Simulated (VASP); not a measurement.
A run of VASP 6.6.1 is set up as follows.

Contents of INCAR:

```
SYSTEM = Te2Se
  PREC = Accurate
  ENCUT = 500
  EDIFF = 1E-6
  ISMEAR = 0
  SIGMA = 0.1
  LREAL = .False.
  LASPH = .True.
  NELM = 120
  ALGO = Normal
  ISIF = 2
  LWAVE = .False.
  LCHARG = .False.
  GGA = PE
  NBANDS = 16
  GGA_COMPAT = .False.
```

The input KPOINTS:

```
Automatic mesh
0
Gamma
  6 6 6
  0 0 0
```

POSCAR

```
Te2Se
1.0
    2.0080053865      1.1593224504      6.1070439119
   -2.0080053865      1.1593224504      6.1070439119
    0.0000000000     -2.3186449008      6.1070439119
Te Se
2 1
Direct
    0.7743037752      0.7743037752      0.7743037752
    0.2256962248      0.2256962248      0.2256962248
    0.0000000000      0.0000000000      0.0000000000
```

Potentials or basis: VASP PAW PBE potentials, release 64 (Te, Se).

Command:

```sh
$ cat potpaw_PBE.64/Te/POTCAR potpaw_PBE.64/Se/POTCAR > POTCAR
$ mpirun -np 1 vasp_std > vasp.out
```

Problem. Predict the pressure.

Solution. 0.0 GPa.

Problem. Predict the largest force.

Solution. 0.004 eV/Å.

Problem. What does it give for the band gap on the k mesh?

Solution. Zero (bands 9 and 10 overlap by 0.86 eV).

Forces on the atoms (eV/Å):
```
Te   0.000  0.000  0.004
Te   0.000  0.000 -0.004
Se   0.000  0.000  0.000
```

Caveat: spin-orbit coupling is left out, which moves the levels of the heavy elements.

Run time: the PBE single point behind this (3 atoms in its input) needed 90 s of wall time on one MPI rank of Intel Xeon (Emerald Rapids). The host was shared with other jobs, which can slow a run.
